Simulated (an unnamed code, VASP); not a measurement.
# Hg: VASP beside the unnamed code

```xyz
2
Lattice="3.2381 0.0000 0.0000 -1.6191 2.8043 0.0000 0.0000 0.0000 5.6540" Properties=species:S:1:pos:R:3 pbc="T T T"
Hg    1.6191    0.9348    4.2405
Hg    0.0000    1.8695    1.4135
```

Alike in both runs: task single point; functional PBE; dispersion D3(BJ); k mesh 24 × 24 × 12; occupations gaussian, width 0.15 eV; no spin polarisation.

|  | VASP | unnamed code |
| --- | --- | --- |
| version | VASP 6.6.1 | unnamed code |
| potentials or method | VASP PAW PBE potentials, release 64 (Hg) | scalar-relativistic, plane waves, PAW |
| plane-wave cutoff (eV) | 520 | 420 |
| valence electrons in the cell | 24 | 40 |

VASP gave:

| Property | Result |
| --- | --- |
| gap on the k mesh at the Fermi level (eV) | none |
| pressure (GPa) | 0.1 |
| traceless stress, the component that is largest in VASP (GPa) | -0.89 |

Q: Estimate the unnamed code's values.

A: gap on the k mesh at the Fermi level (eV): none; pressure (GPa): -0.1; traceless stress, the component that is largest in VASP (GPa): -0.83.

A gap of «none» marks a metal or a gap that the smearing closes. VASP's potentials hold 24 valence electrons a cell and the unnamed code's 40, so a difference there can come from the potentials and not from the codes.

Neither program's run includes spin-orbit coupling.

Time and hardware:

- unnamed code: 21 s of wall time on 1 thread of an Arm Neoverse V1, started by `dft run input.yaml --threads 1 --pin off --max-ram 2560MiB --backend cpu --events-out ev --progress --plain --runs-dir out`.

Each time is that of a single run on a shared host, so it is rough. A run may also have computed things that aren't shown. The unnamed code was a development build. These times show the scale of the cost.
